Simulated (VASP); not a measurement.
# Ni (Fm-3m) in VASP: single point with PBEsol

Aim: the single point of Ni with PBEsol.

All numbers are computed with VASP 6.6.1; they aren't measurements. Logs are shortened: lines on timing, memory, paths and dates and some standing lists are left out, and cuts for length are marked.

## Step 1: The cell of the first run

The structure is cubic, space group Fm-3m (No. 225). Conventional cell: a = 3.463 Å, b = 3.463 Å, c = 3.463 Å, α = 90.00°, β = 90.00°, γ = 90.00°. Within 3.2 Å of Ni (site symmetry m-3m) lie 12 Ni at 2.45 Å.

## Step 2: Single point, PBEsol, collinear spin, ferromagnetic start

The input, INCAR:

```
SYSTEM = Ni
ALGO = Normal ; EDIFF = 1E-6
ENCUT = 600 ; GGA = PS
GGA_COMPAT = .FALSE. ; ISIF = 2
ISMEAR = 0 ; ISPIN = 2
LASPH = .TRUE. ; LCHARG = .FALSE.
LMAXMIX = 4 ; LORBIT = 11
LREAL = .FALSE. ; LWAVE = .FALSE.
MAGMOM = 0.73 ; NBANDS = 15
NELM = 200 ; PREC = Accurate
SIGMA = 0.1
```

The input, KPOINTS:

```
k-points
0
G
  20 20 20
  0 0 0
```

The input, POSCAR:

```
Ni
1.0
    0.0000000000      1.7315746356      1.7315746356
    1.7315746356      0.0000000000      1.7315746356
    1.7315746356      1.7315746356      0.0000000000
Ni
1
Direct
    0.0000000000      0.0000000000      0.0000000000
```

Potentials or basis: VASP PAW PBE potentials, release 64 (Ni).

Run with:

```bash
$ cat potpaw_PBE.64/Ni/POTCAR > POTCAR
$ mpirun -np 1 vasp_std > vasp.out
```

OUTCAR:

```text
SYSTEM = Ni
   EDIFF = 1E-6
   ENCUT = 600
   GGA = PS
   ISIF = 2
   ISMEAR = 0
   ISPIN = 2
   LASPH = .TRUE.
   LORBIT = 11
   LREAL = .FALSE.
   NELM = 200
   PREC = Accurate

 ion  position               nearest neighbor table
   1  0.000  0.000  0.000-

  LATTYP: Found a face centered cubic cell.
 ALAT       =     3.4631492712

  Lattice vectors:

 A1 = (   0.0000000000,   1.7315746356,   1.7315746356)
 A2 = (   1.7315746356,   0.0000000000,   1.7315746356)
 A3 = (   1.7315746356,   1.7315746356,   0.0000000000)

Analysis of symmetry for initial positions (statically):
=====================================================================
 Subroutine PRICEL returns:
 Original cell was already a primitive cell.

 Routine SETGRP: Setting up the symmetry group for a
 face centered cubic supercell.

 Subroutine GETGRP returns: Found 48 space group operations
 (whereof 48 operations were pure point group operations)
 out of a pool of 48 trial point group operations.

The static configuration has the point symmetry O_h .

Analysis of symmetry for dynamics (positions and initial velocities):
=====================================================================
 Subroutine PRICEL returns:
 Original cell was already a primitive cell.

 Routine SETGRP: Setting up the symmetry group for a
 face centered cubic supercell.

 Subroutine GETGRP returns: Found 48 space group operations
 (whereof 48 operations were pure point group operations)
 out of a pool of 48 trial point group operations.

The dynamic configuration has the point symmetry O_h .

Analysis of structural, dynamic, and magnetic symmetry:
=====================================================================
 Subroutine PRICEL returns:
 Original cell was already a primitive cell.

 Routine SETGRP: Setting up the symmetry group for a
 face centered cubic supercell.

 Subroutine GETGRP returns: Found 48 space group operations
 (whereof 48 operations were pure point group operations)
 out of a pool of 48 trial point group operations.

The overall configuration has the point symmetry O_h .

 Subroutine INISYM returns: Found 48 space group operations
 (whereof 48 operations are pure point group operations),
 and found     1 'primitive' translations

----------------------------------------------------------------------------------------

[... 125 lines left out ...]
 maximum number of plane-waves:       360
   NGX =  9   NGY =  9   NGZ =  9

 number of electron      10.0000000 magnetization       0.7300000

 number of electron       9.9999995 magnetization       0.6226490

 Free energy of the ion-electron system (eV)
  ---------------------------------------------------
  ext. energy  EPLUGINS =         0.00000000
  ---------------------------------------------------
  free energy    TOTEN  =        -6.13975361 eV

  energy without entropy =       -6.13127095  energy(sigma->0) =       -6.13551228

 E-fermi :   9.8632     XC(G=0): -13.7148

 val. band max:        9.8629174893   @ k =  -0.4000   0.2500   0.0000
 cond. band min:       9.8644534117   @ k =   0.4000   0.0000   0.0000
 fundamental gap:      0.0015359223
 Fermi energy:         9.8632227301

 spin component 1

 k-point     1 :       0.0000    0.0000    0.0000
  band No.  band energies     occupation
      1       0.4726      1.00000
      2       7.3132      1.00000
      3       7.3132      1.00000
      4       7.3132      1.00000
      5       8.5630      1.00000
      6       8.5630      1.00000
      7      33.9557      0.00000
      8      38.1620      0.00000
      9      38.1620      0.00000
     10      38.1620      0.00000
     11      41.2412      0.00000
     12      41.2412      0.00000
     13      41.2412      0.00000
     14      44.1550      0.00000
[... 403 lines left out ...]
      4       7.5502      1.00000
      5       8.9306      1.00000
      6       9.2991      1.00000
      7      19.3519      0.00000
      8      32.0253      0.00000
      9      34.5292      0.00000
     10      36.5941      0.00000
     11      38.4876      0.00000
     12      40.3876      0.00000
     13      44.8383      0.00000
     14      51.6871      0.00000
     15      53.0466      0.00000

 [... further k-points ...]

 spin component 2

 k-point     1 :       0.0000    0.0000    0.0000
  band No.  band energies     occupation
      1       0.4638      1.00000
      2       8.0321      1.00000
      3       8.0321      1.00000
      4       8.0321      1.00000
      5       9.1721      1.00000
      6       9.1721      1.00000
      7      33.8489      0.00000
      8      38.1607      0.00000
      9      38.1607      0.00000
     10      38.1607      0.00000
     11      41.3653      0.00000
     12      41.3653      0.00000
     13      41.3653      0.00000
     14      44.0676      0.00000
[... 403 lines left out ...]
      4       8.0814      1.00000
      5       9.6492      0.99876
      6       9.9863      0.04082
      7      19.6109      0.00000
      8      32.0153      0.00000
      9      34.5623      0.00000
     10      36.7057      0.00000
     11      38.5509      0.00000
     12      40.4373      0.00000
     13      44.9311      0.00000
     14      51.7795      0.00000
     15      53.4446      0.00000

 [... further k-points ...]

------------------------ aborting loop because EDIFF is reached ----------------------------------------

  FORCE on cell =-STRESS in cart. coord.  units (eV):
  Direction    XX          YY          ZZ          XY          YZ          ZX
  --------------------------------------------------------------------------------------
  -------------------------------------------------------------------------------------
  Total       -0.0127853     -0.0127853     -0.0127853      0.0000000      0.0000000      0.0000000
  in kB       -1.9727360     -1.9727360     -1.9727360      0.0000000      0.0000000      0.0000000
  external PRESSURE =      -1.9727360 kB  Pullay stress =       0.0000000 kB

 VOLUME and BASIS-vectors are now :
 -----------------------------------------------------------------------------
  energy-cutoff  :      600.00
  volume of cell :       10.38
      direct lattice vectors                 reciprocal lattice vectors
     0.000000000  1.731574636  1.731574636    -0.288754518  0.288754518  0.288754518
     1.731574636  0.000000000  1.731574636     0.288754518 -0.288754518  0.288754518
     1.731574636  1.731574636  0.000000000     0.288754518  0.288754518 -0.288754518

 POSITION                                       TOTAL-FORCE (eV/Angst)
 -----------------------------------------------------------------------------------
      0.00000      0.00000      0.00000         0.000000      0.000000      0.000000
 -----------------------------------------------------------------------------------
    total drift:                                0.000000      0.000000      0.000000

  FREE ENERGIE OF THE ION-ELECTRON SYSTEM (eV)
  ---------------------------------------------------
  free  energy   TOTEN  =        -6.1397536096 eV

  energy  without entropy=       -6.1312709492  energy(sigma->0) =       -6.13551228

 total charge

# of ion       s       p       d       tot
------------------------------------------
    1        0.521   0.546   8.333   9.401

 magnetization (x)

# of ion       s       p       d       tot
------------------------------------------
    1       -0.006  -0.024   0.659   0.628
```

stdout:

```text
POSCAR found type information on POSCAR Ni
 POSCAR found :  1 types and       1 ions
 scaLAPACK will be used
 -----------------------------------------------------------------------------
|                                                                             |
|                                                                             |
|     You enforced a specific xc type in the INCAR file but a different       |
|     I HOPE YOU KNOW WHAT YOU ARE DOING!                                     |
|                                                                             |
 -----------------------------------------------------------------------------

 LDA part: xc-table for (Slater+PW92), standard interpolation
 POSCAR, INCAR and KPOINTS ok, starting setup
 FFT: planning ... GRIDC
 FFT: planning ... GRID_SOFT
 FFT: planning ... GRID
 WAVECAR not read
 entering main loop
```

Run time: 94 s. Hardware: 1 thread of Intel Xeon 8481C, shared host; peak memory 0.19 GiB.

What came out:

```yaml
Free_energy: -6.1398 eV
Pressure: -0.2 GPa
Net_moment: 0.62 μB per cell
Site_moments: Ni +0.63 μB
Valence_electrons_inside_the_program's_atomic_spheres: Ni 9.40
```

Caveat: the PAW data sets were made with another functional, which shifts forces and pressure a little.
